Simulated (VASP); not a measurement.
# WSe2 in VASP: single point with PBE+D3(BJ)

Aim: the single point of WSe2 with PBE+D3(BJ).

All numbers are computed with VASP 6.6.1; they aren't measurements. Logs are shortened: lines on timing, memory, paths and dates and some standing lists are left out, and cuts for length are marked.

## Step 1: The cell of the first run

The cell holds a slab with vacuum, 6 atoms: a = 3.285 Å, b = 3.285 Å, c = 24.239 Å, α = 90.00°, β = 90.00°, γ = 120.00°.

## Step 2: Single point, PBE+D3(BJ) (layers slid over each other)

Input file INCAR:

```
SYSTEM = WSe2
  ALGO = Normal
  DIPOL = 0.5 0.5 0.390
  EDIFF = 1E-6
  ENCUT = 520
  GGA = PE
  IDIPOL = 3
  ISIF = 2
  ISMEAR = 0
  IVDW = 12
  LASPH = .True.
  LCHARG = .False.
  LDIPOL = .True.
  LREAL = .False.
  LWAVE = .False.
  NBANDS = 35
  NELM = 80
  PREC = Accurate
  SIGMA = 0.05
```

Input file KPOINTS:

```
k-points
0
Gamma
  9 9 1
  0 0 0
```

Input file POSCAR:

```
WSe2
1.0
    3.2854926209      0.0000000000      0.0000000000
   -1.6427463104      2.8453200736      0.0000000000
    0.0000000000      0.0000000000     24.2386466044
Se W
4 2
Direct
    0.3333333333      0.6666666667      0.1856539300
    0.3333333333      0.6666666667      0.3246601772
    0.5000000000      1.0000000000      0.4550304925
    0.5000000000      1.0000000000      0.5940367397
    0.6666666667      0.3333333333      0.2551570536
    0.8333333333      0.6666666667      0.5245336161
```

Potentials or basis: VASP PAW PBE potentials, release 64 (Se, W_sv).

On the command line:

```bash
$ cat potpaw_PBE.64/Se/POTCAR potpaw_PBE.64/W_sv/POTCAR > POTCAR
$ mpirun -np 1 vasp_std > vasp.out
```

OUTCAR:

```text
SYSTEM = WSe2
   EDIFF = 1E-6
   ENCUT = 520
   GGA = PE
   ISIF = 2
   ISMEAR = 0
   IVDW = 12
   LASPH = .True.
   LREAL = .False.
   NELM = 80
   PREC = Accurate
 IVDW          = 12

 ion  position               nearest neighbor table
   1  0.333  0.667  0.186-   5 2.54   5 2.54   5 2.54
   2  0.333  0.667  0.325-   5 2.54   5 2.54   5 2.54
   3  0.500  0.000  0.455-   6 2.54   6 2.54   6 2.54
   4  0.500  0.000  0.594-   6 2.54   6 2.54   6 2.54
   5  0.667  0.333  0.255-   1 2.54   2 2.54   1 2.54   2 2.54   1 2.54   2 2.54
   6  0.833  0.667  0.525-   3 2.54   4 2.54   3 2.54   4 2.54   3 2.54   4 2.54

  LATTYP: Found a hexagonal cell.
 ALAT       =     3.2854926209
 C/A-ratio  =     7.3774771096

  Lattice vectors:

 A1 = (   3.2854926209,   0.0000000000,   0.0000000000)
 A2 = (  -1.6427463104,   2.8453200736,   0.0000000000)
 A3 = (   0.0000000000,   0.0000000000,  24.2386466044)

Analysis of symmetry for initial positions (statically):
=====================================================================
 Subroutine PRICEL returns:
 Original cell was already a primitive cell.

 Routine SETGRP: Setting up the symmetry group for a
 hexagonal supercell.

 Subroutine GETGRP returns: Found  2 space group operations
 (whereof  2 operations were pure point group operations)
 out of a pool of 24 trial point group operations.

The static configuration has the point symmetry C_1h.

Analysis of symmetry for dynamics (positions and initial velocities):
=====================================================================
 Subroutine PRICEL returns:
 Original cell was already a primitive cell.

 Routine SETGRP: Setting up the symmetry group for a
 hexagonal supercell.

 Subroutine GETGRP returns: Found  2 space group operations
 (whereof  2 operations were pure point group operations)
 out of a pool of 24 trial point group operations.

The dynamic configuration has the point symmetry C_1h.

 Subroutine INISYM returns: Found  2 space group operations
 (whereof  2 operations are pure point group operations),
 and found     1 'primitive' translations

----------------------------------------------------------------------------------------

                                     Primitive cell

  volume of cell :     226.5896

  direct lattice vectors                    reciprocal lattice vectors
     3.285492621  0.000000000  0.000000000     0.304368360  0.175727154  0.000000000
    -1.642746310  2.845320074  0.000000000     0.000000000  0.351454309  0.000000000
     0.000000000  0.000000000 24.238646604     0.000000000  0.000000000  0.041256429

  length of vectors
     3.285492621  3.285492621 24.238646604     0.351454309  0.351454309  0.041256429

  position of ions in fractional coordinates (direct lattice)
     0.333333333  0.666666667  0.185653930
     0.333333333  0.666666667  0.324660177
     0.500000000  0.000000000  0.455030493
     0.500000000  0.000000000  0.594036740
     0.666666667  0.333333333  0.255157054
     0.833333333  0.666666667  0.524533616

  ion indices of the primitive-cell ions
   primitive index   ion index
                 1           1
                 2           2
                 3           3
                 4           4
                 5           5
                 6           6

----------------------------------------------------------------------------------------

 KPOINTS: k-points

Automatic generation of k-mesh.
 Grid dimensions read from file:
 generate k-points for:    9    9    1

 Generating k-lattice:

  Cartesian coordinates                     Fractional coordinates (reciprocal lattice)
     0.033818707  0.019525239  0.000000000     0.111111111  0.000000000  0.000000000
     0.000000000  0.039050479  0.000000000     0.000000000  0.111111111  0.000000000
     0.000000000  0.000000000  0.041256429     0.000000000  0.000000000  1.000000000

  Length of vectors
     0.039050479  0.039050479  0.041256429

  Shift w.r.t. Gamma in fractional coordinates (k-lattice)
     0.000000000  0.000000000  0.000000000

 Subroutine IBZKPT returns following result:
 ===========================================

 Found     25 irreducible k-points:

 Following reciprocal coordinates:
            Coordinates               Weight
  0.000000  0.000000  0.000000      1.000000
  0.111111  0.000000  0.000000      4.000000
  0.000000  0.111111  0.000000      2.000000
  0.222222  0.000000  0.000000      4.000000
  0.000000  0.222222  0.000000      2.000000
  0.333333  0.000000  0.000000      4.000000
[... 16 lines left out ...]
 -0.222222 -0.444444  0.000000      4.000000
  0.444444  0.333333  0.000000      4.000000
   k-points           NKPTS =     25   k-points in BZ     NKDIM =     25   number of bands    NBANDS=     35
   number of dos      NEDOS =    301   number of ions     NIONS =      6
   total plane-waves  NPLWV = 103680
   dimension x,y,z NGX =    24 NGY =   24 NGZ =  180
   dimension x,y,z NGXF=    48 NGYF=   48 NGZF=  360
   ions per type =               4   2
   NGX,Y,Z   is equivalent  to a cutoff of  12.14, 12.14, 12.35 a.u.
   NGXF,Y,Z  is equivalent  to a cutoff of  24.29, 24.29, 24.69 a.u.
 SYSTEM =  WSe2
   PREC   = accura    normal or accurate (medium, high low for compatibility)
   ISTART =      0    job   : 0-new  1-cont  2-samecut
   ICHARG =      2    charge: 1-file 2-atom 10-const
   ISPIN  =      1    spin polarized calculation?
   LNONCOLLINEAR =      F non collinear calculations
   LSORBIT =      F    spin-orbit coupling
   LASPH  =      T    aspherical Exc in radial PAW
   ENCUT  =  520.0 eV  38.22 Ry    6.18 a.u.   6.11  6.11 45.07*2*pi/ulx,y,z
   NELM   =     80;   NELMIN=  2; NELMDL= -5     # of ELM steps
   EDIFF  = 0.1E-05   stopping-criterion for ELM
   LREAL  =      F    real-space projection
   EDIFFG = 0.1E-04   stopping-criterion for IOM
   NSW    =      0    number of steps for IOM
   IBRION =     -1    ionic relax: 0-MD 1-quasi-New 2-CG
   NFREE  =      0    steps in history (QN), initial steepest desc. (CG)
   ISIF   =      2    stress and relaxation
   ISYM   =      2    0-nonsym 1-usesym 2-fastsym
   POTIM  = 0.5000    time-step for ionic-motion
   TEBEG  =    0.0;   TEEND  =   0.0 temperature during run
   PSTRESS=    0.0 pullay stress
   NELECT =      52.0000    total number of electrons
   NUPDOWN=      -1.0000    fix difference up-down
   EMIN   =  10.00;   EMAX   =-10.00  energy-range for DOS
   EFERMI =   0.00;   METHOD = LEGACY
   ISMEAR =     0;   SIGMA  =   0.05  broadening in eV -4-tet -1-fermi 0-gaus
   EFERMI_NEDOS =   21; number of points for ismear=-14 and -15
   IALGO  =     38    algorithm
   IMIX   =      4    mixing-type and parameters
     AMIX     =   0.40;   BMIX     =  1.00
     AMIX_MAG =   1.60;   BMIX_MAG =  1.00
  volume/ion in A,a.u.               =      37.76       254.85
  Fermi-wavevector in a.u.,A,eV,Ry     =   1.002296  1.894065 13.668373  1.004597
  Thomas-Fermi vector in A             =   2.134774
   LORBIT       =      0    0 simple, 1 ext, 2 COOP (PROOUT), +10 PAW based schemes
   GGA     = PE    functional components
   LHFCALC =     F    Hartree Fock is set to
   AEXX    =    0.0000 exact exchange contribution
   IVDW    =    12    specifies the selected vdW correction
   LEPSILON=     F    determine dielectric tensor
   LRPA    =     F    only Hartree local field effects (RPA)
 non-spin polarized calculation
 Gauss-broadening in eV      SIGMA  =   0.05
  energy-cutoff  :      520.00
  volume of cell :      226.59
 maximum number of plane-waves:      6144
   NGX = 13   NGY = 13   NGZ = 91

 dipolmoment           0.000000      0.000000     -0.000001 electrons x Angstroem

 number of electron      51.9999988 magnetization

 dipolmoment           0.000000      0.000000      0.000970 electrons x Angstroem

 Free energy of the ion-electron system (eV)
  ---------------------------------------------------
  ext. energy  EPLUGINS =         0.00000000
  ---------------------------------------------------
  free energy    TOTEN  =       -43.09533160 eV

  energy without entropy =      -43.09533160  energy(sigma->0) =      -43.09533160

 E-fermi :   1.2645     XC(G=0):  -6.2105

 val. band max:        0.9872908724   @ k =   0.0000   0.0000   0.0000
 cond. band min:       2.3692737216   @ k =  -0.3333   0.2222   0.0000
 fundamental gap:      1.3819828492
 Fermi energy:         1.2645414756

 k-point     1 :       0.0000    0.0000    0.0000
  band No.  band energies     occupation
      1     -73.1831      2.00000
      2     -73.1656      2.00000
      3     -37.4319      2.00000
      4     -37.4141      2.00000
      5     -37.2949      2.00000
      6     -37.2929      2.00000
[... 27 lines left out ...]
     34       4.0416      0.00000
     35       5.2132      0.00000

 k-point     2 :       0.1111    0.0000    0.0000
  band No.  band energies     occupation
      1     -73.1819      2.00000
      2     -73.1644      2.00000
      3     -37.4266      2.00000
      4     -37.4089      2.00000
      5     -37.3212      2.00000
      6     -37.3048      2.00000
[... 27 lines left out ...]
     34       4.1506      0.00000
     35       5.6201      0.00000

 k-point     3 :       0.0000    0.1111    0.0000
  band No.  band energies     occupation
      1     -73.1819      2.00000
      2     -73.1644      2.00000
      3     -37.4266      2.00000
      4     -37.4089      2.00000
      5     -37.3226      2.00000
      6     -37.3036      2.00000
[... 27 lines left out ...]
     34       4.1876      0.00000
     35       5.6227      0.00000

 k-point     4 :       0.2222    0.0000    0.0000
  band No.  band energies     occupation
      1     -73.1788      2.00000
      2     -73.1613      2.00000
      3     -37.4133      2.00000
      4     -37.3957      2.00000
      5     -37.3908      2.00000
      6     -37.3743      2.00000
[... 27 lines left out ...]
     34       4.7009      0.00000
     35       6.2789      0.00000

 k-point     5 :       0.0000    0.2222    0.0000
  band No.  band energies     occupation
      1     -73.1788      2.00000
      2     -73.1613      2.00000
      3     -37.4134      2.00000
      4     -37.3961      2.00000
      5     -37.3922      2.00000
      6     -37.3727      2.00000
[... 638 lines left out ...]
 k-point    22 :       0.3333    0.2222    0.0000
  band No.  band energies     occupation
      1     -73.1719      2.00000
      2     -73.1545      2.00000
      3     -37.4922      2.00000
      4     -37.4752      2.00000
      5     -37.4042      2.00000
      6     -37.3871      2.00000
[... 27 lines left out ...]
     34       5.6873      0.00000
     35       6.1268      0.00000

 k-point    23 :      -0.2222   -0.4444    0.0000
  band No.  band energies     occupation
      1     -73.1719      2.00000
      2     -73.1545      2.00000
      3     -37.4933      2.00000
      4     -37.4746      2.00000
      5     -37.4031      2.00000
      6     -37.3874      2.00000
[... 27 lines left out ...]
     34       5.6107      0.00000
     35       6.2697      0.00000

 k-point    24 :       0.4444    0.3333    0.0000
  band No.  band energies     occupation
      1     -73.1719      2.00000
      2     -73.1545      2.00000
      3     -37.4915      2.00000
      4     -37.4756      2.00000
      5     -37.4049      2.00000
      6     -37.3869      2.00000
[... 27 lines left out ...]
     34       5.6967      0.00000
     35       6.1099      0.00000

 [... further k-points ...]

------------------------ aborting loop because EDIFF is reached ----------------------------------------

 vacuum level on the upper side and lower side of the slab       (xc-potential included)        -0.136        -0.155

 Edisp (eV)   -2.39135

 E8    (eV) :    -1.0992

  FORCE on cell =-STRESS in cart. coord.  units (eV):
  Direction    XX          YY          ZZ          XY          YZ          ZX
  --------------------------------------------------------------------------------------
  -------------------------------------------------------------------------------------
  Total      -0.03437     0.15640     0.78884     0.00000     0.62108     0.00000
  in kB      -0.24303     1.10589     5.57775     0.00000     4.39154     0.00000
  external pressure =        2.15 kB  Pullay stress =        0.00 kB

 VOLUME and BASIS-vectors are now :
 -----------------------------------------------------------------------------
  energy-cutoff  :      520.00
  volume of cell :      226.59
      direct lattice vectors                 reciprocal lattice vectors
     3.285492621  0.000000000  0.000000000     0.304368360  0.175727154  0.000000000
    -1.642746310  2.845320074  0.000000000     0.000000000  0.351454309  0.000000000
     0.000000000  0.000000000 24.238646604     0.000000000  0.000000000  0.041256429

 POSITION                                       TOTAL-FORCE (eV/Angst)
 -----------------------------------------------------------------------------------
     -0.00000      1.89688      4.50000         0.000000      0.004743     -0.038395
     -0.00000      1.89688      7.86932        -0.000000     -0.137496     -0.133232
      1.64275      0.00000     11.02932         0.000000      0.134224      0.139907
      1.64275      0.00000     14.39865         0.000000      0.001037      0.041594
      1.64275      0.94844      6.18466        -0.000000     -0.033296     -0.006246
      1.64275      1.89688     12.71398         0.000000      0.030789     -0.003629
 -----------------------------------------------------------------------------------
    total drift:                               -0.000000      0.000130     -0.000598

  FREE ENERGIE OF THE ION-ELECTRON SYSTEM (eV)
  ---------------------------------------------------
  free  energy   TOTEN  =       -45.4866847792 eV

  energy  without entropy=      -45.4866847792  energy(sigma->0) =      -45.48668478

 vacuum level on the upper side and lower side of the slab         5.842         5.823
```

It took 4.3 min on 1 thread of Intel Xeon Platinum 8375C at 2.90GHz (Ice Lake), shared host; peak memory 0.41 GiB.

Results:

```yaml
Free_energy: -45.4867 eV
Largest_force: 0.194 eV/Å
Band_gap_on_the_k_mesh: 1.38 eV (least direct gap 1.63 eV)
Dispersion_energy_per_atom: -0.399 eV
```

Forces on the atoms (eV/Å):
```
Se   0.000  0.005 -0.038
Se   0.000 -0.137 -0.133
Se   0.000  0.134  0.140
Se   0.000  0.001  0.042
W    0.000 -0.033 -0.006
W    0.000  0.031 -0.004
```

Caveat: the cell differs from its parent crystal (layers slid over each other); spin-orbit coupling is left out, which moves the levels of the heavy elements.
